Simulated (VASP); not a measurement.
# Mg63Si31 (a cell with a defect): single point with PBEsol

The system is Mg63Si31 (a cell with a defect).

```
Mg Si
1.0
    12.64950    0.00000    0.00000
     0.00000   12.64950    0.00000
     0.00000    0.00000   12.64950
Mg Si
63 31
Direct
  0.37550 0.12607 0.12495
  0.37647 0.12476 0.62485
  0.37528 0.62468 0.12408
  0.87525 0.12471 0.12425
  0.87364 0.12564 0.62724
  0.87383 0.62506 0.12515
  0.87493 0.62380 0.62468
  0.12735 0.37615 0.12651
  0.12512 0.37645 0.62806
  0.12521 0.87443 0.12304
  0.12692 0.87272 0.62497
  0.62423 0.37578 0.12335
  0.62553 0.37461 0.62297
  0.62430 0.87311 0.12604
  0.62336 0.87416 0.62752
  0.12964 0.13040 0.37223
  0.12553 0.12352 0.87551
  0.12469 0.62713 0.37548
  0.12616 0.62189 0.87548
  0.62430 0.12312 0.37558
  0.62431 0.12738 0.87429
  0.62488 0.62196 0.37399
  0.62404 0.62747 0.87479
  0.12504 0.12467 0.12361
  0.13045 0.13000 0.62942
  0.12617 0.62513 0.12527
  0.14032 0.62403 0.62536
  0.62477 0.12544 0.12471
  0.62381 0.12423 0.62447
  0.62397 0.62393 0.12417
  0.60843 0.62365 0.62594
  0.37803 0.37479 0.37420
  0.37251 0.37549 0.87547
  0.37350 0.87521 0.37529
  0.37748 0.87338 0.87438
  0.87708 0.37645 0.37593
  0.87285 0.37534 0.87406
  0.86850 0.86920 0.37092
  0.87628 0.87429 0.87554
  0.37559 0.37546 0.12465
  0.37584 0.39162 0.62671
  0.37457 0.87309 0.12432
  0.37549 0.86039 0.62480
  0.87376 0.37506 0.12455
  0.87562 0.37557 0.62476
  0.87494 0.87459 0.12356
  0.87134 0.87097 0.62778
  0.37634 0.12479 0.37579
  0.37487 0.12587 0.87422
  0.37516 0.62463 0.38736
  0.37490 0.62411 0.85904
  0.87483 0.12555 0.37297
  0.87513 0.12444 0.87521
  0.87530 0.62340 0.37564
  0.87313 0.62414 0.87447
  0.12627 0.37743 0.37667
  0.12456 0.37321 0.87661
  0.12514 0.87531 0.37121
  0.12561 0.87410 0.87467
  0.62678 0.37278 0.37196
  0.62342 0.37610 0.87382
  0.62252 0.87384 0.37600
  0.62568 0.87452 0.87595
  0.99989 0.99981 0.99988
  0.99891 0.49978 0.00122
  0.00191 0.50118 0.50135
  0.50010 0.00067 0.00046
  0.49918 0.99845 0.50064
  0.49906 0.50046 0.99846
  0.50541 0.49399 0.49458
  0.24998 0.24874 0.00121
  0.25012 0.25045 0.50161
  0.25017 0.74920 0.99865
  0.24398 0.75606 0.49599
  0.75015 0.24952 0.99977
  0.75339 0.24668 0.49958
  0.75058 0.74996 0.00059
  0.74973 0.75010 0.50032
  0.24869 0.00114 0.25014
  0.24911 0.99906 0.74766
  0.25122 0.50126 0.25183
  0.24473 0.49493 0.75522
  0.75131 0.99935 0.25111
  0.75175 0.00023 0.74889
  0.75110 0.49947 0.24909
  0.74863 0.50033 0.74860
  0.00045 0.24912 0.25100
  0.99937 0.24731 0.74868
  0.99864 0.75176 0.25058
  0.00121 0.75013 0.74786
  0.50058 0.24850 0.24908
  0.49929 0.25150 0.74867
  0.49873 0.74903 0.25135
  0.50410 0.75429 0.75423
```

```
Program             : VASP 6.6.1
Task                : single point
Functional          : PBEsol
Potentials or basis : VASP PAW PBE potentials, release 64 (Mg, Si)
Cutoff              : 520 eV
k mesh              : 1 × 1 × 1, shifted
Occupations         : fermi-dirac, width 0.05 eV
Spin                : no spin polarisation
```

```json
{
  "Pressure": "-0.1 GPa",
  "Largest force": "0.072 eV/Å",
  "Band gap on the k mesh": "0.50 eV"
}
```

Forces on the atoms (eV/Å):
```
Mg  -0.015 -0.020 -0.008
Mg   0.008  0.002 -0.002
Mg  -0.010 -0.003 -0.007
Mg   0.000  0.002 -0.006
Mg   0.000  0.012  0.012
Mg  -0.009 -0.008 -0.012
Mg   0.005  0.001  0.007
Mg  -0.019 -0.021 -0.006
Mg  -0.002  0.005 -0.016
Mg   0.003  0.010 -0.006
Mg   0.003  0.002  0.020
Mg   0.001 -0.019 -0.013
Mg  -0.004 -0.021 -0.001
Mg  -0.012 -0.011 -0.006
Mg   0.009  0.015 -0.014
Mg   0.013  0.009  0.000
Mg  -0.010 -0.006  0.010
Mg   0.007 -0.005  0.010
Mg  -0.019  0.013 -0.016
Mg   0.002 -0.002  0.001
Mg  -0.008 -0.011 -0.015
Mg  -0.006  0.002 -0.019
Mg   0.004 -0.026 -0.006
Mg   0.004  0.011  0.023
Mg  -0.027 -0.035 -0.043
Mg   0.009 -0.002 -0.002
Mg  -0.011  0.020  0.001
Mg   0.008  0.004 -0.003
Mg   0.016  0.012  0.017
Mg   0.009  0.026  0.025
Mg   0.004  0.005  0.010
Mg  -0.012 -0.003 -0.010
Mg  -0.002 -0.023 -0.019
Mg  -0.024 -0.007 -0.007
Mg  -0.014  0.008  0.014
Mg  -0.007 -0.025 -0.011
Mg  -0.009 -0.004  0.008
Mg   0.032  0.033  0.028
Mg  -0.005 -0.011 -0.030
Mg   0.003  0.011  0.014
Mg   0.005 -0.002  0.007
Mg   0.015  0.015  0.017
Mg   0.001  0.007  0.001
Mg   0.017  0.001  0.015
Mg  -0.002  0.010 -0.006
Mg   0.000  0.011 -0.005
Mg  -0.004 -0.023  0.008
Mg  -0.002 -0.004  0.003
Mg   0.017  0.015  0.003
Mg   0.007  0.008  0.010
Mg   0.008  0.018  0.015
Mg  -0.013  0.000 -0.014
Mg  -0.005 -0.003  0.009
Mg   0.000 -0.008  0.010
Mg   0.027  0.025 -0.004
Mg  -0.005  0.000  0.000
Mg   0.001  0.002  0.017
Mg  -0.004 -0.009 -0.014
Mg  -0.002 -0.006  0.003
Mg   0.023 -0.002  0.015
Mg   0.015  0.004  0.010
Mg  -0.007  0.003  0.005
Mg   0.016  0.024  0.012
Si   0.004 -0.001  0.001
Si   0.001 -0.007 -0.004
Si  -0.016 -0.015 -0.012
Si  -0.011 -0.006  0.015
Si   0.000 -0.010  0.019
Si  -0.006  0.022 -0.013
Si   0.005  0.024  0.001
Si  -0.010  0.006 -0.007
Si   0.020  0.016 -0.040
Si   0.028 -0.011 -0.018
Si  -0.035  0.037 -0.018
Si  -0.005  0.011 -0.001
Si   0.010 -0.014 -0.011
Si   0.014 -0.009  0.023
Si  -0.033 -0.041  0.049
Si  -0.015 -0.003  0.012
Si   0.041 -0.040  0.016
Si  -0.007 -0.006 -0.011
Si   0.011  0.000 -0.005
Si  -0.016  0.031 -0.019
Si   0.021  0.010 -0.015
Si   0.009  0.000 -0.002
Si  -0.012  0.019  0.002
Si  -0.002 -0.009  0.009
Si  -0.025  0.017  0.022
Si   0.025 -0.022 -0.021
Si  -0.014  0.001 -0.001
Si  -0.001  0.001 -0.004
Si  -0.016 -0.013  0.003
Si   0.010 -0.013 -0.008
Si   0.002 -0.002 -0.003
```

Stress tensor (GPa, compression positive):
```
-0.15  0.07  0.00
 0.07 -0.15  0.01
 0.00  0.01 -0.12
```

Levels at points of the mesh, in eV from the valence-band top:
```tsv
k point	band 121	band 122	band 123	band 124	band 125	band 126	band 127	band 128	band 129	band 130
(0.25, 0.25, 0.25)	-0.33	-0.30	-0.19	-0.05	-0.01	0.51	0.64	0.67	0.70	0.98
```

Run time: 41 min on 1 thread of AMD EPYC 9755 128-Core Processor, with other jobs on the host, peak memory 2.1 GiB.

Caveat: the PAW data sets were made with another functional, which shifts forces and pressure a little.
